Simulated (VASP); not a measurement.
Wanted: the native input for a VASP 6.6.1 run.

| Quantity | Value |
| --- | --- |
| Task | single point |
| Functional | PBE |
| Potentials or basis | VASP PAW PBE potentials, release 64 (Zn, Se) |
| Cutoff | 500 eV |
| k mesh | 2 × 2 × 2, shifted |
| Occupations | gaussian, width 0.1 eV |
| Spin | no spin polarisation |
| Dipole correction | no |
| Further INCAR settings | ALGO = Normal; EDIFF = 1e-06; NBANDS = 103; ISYM = 0 |

The structure of Zn8Se13 lies in POSCAR:

```
Zn8Se13
1.0
   -5.2747281575      6.8455749929      0.0840810758
    0.4932162123      7.2547101294     -5.8114802450
   -6.2748689032     -1.0842218216     -6.4024858543
Zn Se
8 13
Direct
    0.9954626927      0.5912677527      0.3710368735
    0.5460612597      0.0602785319      0.8932987740
    0.5003472483      0.4559177563      1.0506952840
   -0.0616416790     -0.0904448217      0.5895451448
    1.0268167010      0.5431649781     -0.0113294871
    0.6341195011      1.0470510889      0.3325377881
    0.3882915378      0.4602476378      0.6362006346
    1.0511520076      0.0189477522      0.0265504350
    0.0619260797      0.8116755072      0.8726457398
    0.7723555599      0.2317034938      0.1853153274
    0.2747508114      0.0945394436      0.8106369777
    0.7893967870      0.5877577453      0.2259854376
    0.2797995473      0.7469213383      0.4410472590
    0.7570253468      0.8021892331      0.5534262011
    0.3199642155      0.3091776580      0.0986621633
    0.4091843833      0.6493649892      0.7910414912
    0.1017153181      0.4194988619      0.7507081961
    0.5800882313      0.9066271277      0.1642787472
    0.7034793136      0.2000307869      0.6920845867
    0.2150570097      0.7158668831      0.2145781357
    0.2498540361      0.2589311736      0.3836786819
```

The input as run:

INCAR

```
SYSTEM = Zn8Se13
PREC     = Accurate       ! precision mode
ENCUT    = 500            ! plane-wave cutoff, eV
EDIFF    = 1E-6           ! SCF threshold, eV
ISMEAR   = 0              ! smearing method
SIGMA    = 0.1            ! smearing width, eV
LREAL    = .FALSE.        ! projectors in reciprocal space
LASPH    = .TRUE.         ! aspherical terms in the spheres
NELM     = 120            ! most SCF steps
ALGO     = Normal         ! electronic algorithm
ISIF     = 2              ! what is computed and relaxed
LWAVE    = .FALSE.        ! write WAVECAR
LCHARG   = .FALSE.        ! write CHGCAR
GGA      = PE             ! functional
NBANDS   = 103            ! bands
ISYM     = 0            
GGA_COMPAT= .FALSE.
```

KPOINTS

```
Automatic mesh
0
Gamma
  2 2 2
  0.5 0.5 0.5
```

Potentials or basis: VASP PAW PBE potentials, release 64 (Zn, Se).

The run is started by

```bash
$ cat potpaw_PBE.64/Zn/POTCAR potpaw_PBE.64/Se/POTCAR > POTCAR
$ mpirun -np 1 vasp_std > vasp.out
```

Results of the run:

```json
{
  "Pressure": "0.2 GPa",
  "Largest force": "0.054 eV/Å",
  "Band gap on the k mesh": "1.59 eV (least direct gap 1.65 eV)"
}
```

Caveat: a shifted mesh leaves out Γ, where band edges can lie.

Wall time 12 min on 1 thread of Oxide Virtual Turin-like Processor (shared host), peak memory 0.66 GiB.
